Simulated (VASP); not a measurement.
# NaCl: elastic constants with LDA

NaCl:

```
Na Cl
1.0
     0.00000    2.50917    2.50917
     2.50917    0.00000    2.50917
     2.50917    2.50917    0.00000
Na Cl
1 1
Direct
  0.00000 0.00000 0.00000
  0.50000 0.50000 0.50000
```

```json
{"Program": "VASP 6.6.1", "Task": "elastic constants", "Functional": "LDA", "Potentials or basis": "VASP PAW LDA potentials, release 64 (Na_pv, Cl)", "Cutoff": "600 eV", "k mesh": "8 × 8 × 8", "Occupations": "gaussian, width 0.01 eV", "Spin": "no spin polarisation", "Dipole correction": "no", "Ions in elastic constants": "relaxed", "Further INCAR settings": "ALGO = Normal; EDIFF = 1e-08; IBRION = 6; POTIM = 0.015; NSW = 1; ISIF = 3"}
```

```yaml
Elastic_constants_C11_C12_C44: 219, 34, 13 GPa
Voigt_bulk_modulus: 95 GPa
Highest_phonon_frequency_at_Γ_LO-TO_splitting_left_out: 317 cm⁻¹
```

Phonon frequencies in cm⁻¹ (negative: imaginary):
```
              q point        frequencies
(0.000, 0.000, 0.000)  0 0 0 317 317 317
```

Elastic tensor in Voigt notation (GPa, in the Cartesian axes of the cell as first typed):
```
219  34  34   0   0   0
 34 219  34   0   0   0
 34  34 219   0   0   0
  0   0   0  13   0   0
  0   0   0   0  13   0
  0   0   0   0   0  13
```

Clamped-ion elastic tensor (GPa):
```
219  34  34   0   0   0
 34 219  34   0   0   0
 34  34 219   0   0   0
  0   0   0  13   0   0
  0   0   0   0  13   0
  0   0   0   0   0  13
```

It took 7.5 min on 1 thread of AMD EPYC 9R45 (Zen 5), with other jobs on the host, peak memory 0.18 GiB.

Pressure term: the cell is under a pressure of 15.2 GPa, the mean of the first three numbers on OUTCAR's first "in kB" line. VASP's IBRION = 6 tables leave the pressure out of the nine constants of the upper-left block (C11, C12, …, C33). This is a convention, and it matters only for a stressed cell: the moduli and the test of stability need the slopes of stress against strain, which include it. So 15.2 GPa was added to those nine, and the others, such as C44, are unchanged. That makes C11 219 GPa in place of 203, and the Voigt bulk modulus 95 GPa in place of 80.

Caveat: the cell is under stress, which shifts elastic constants.
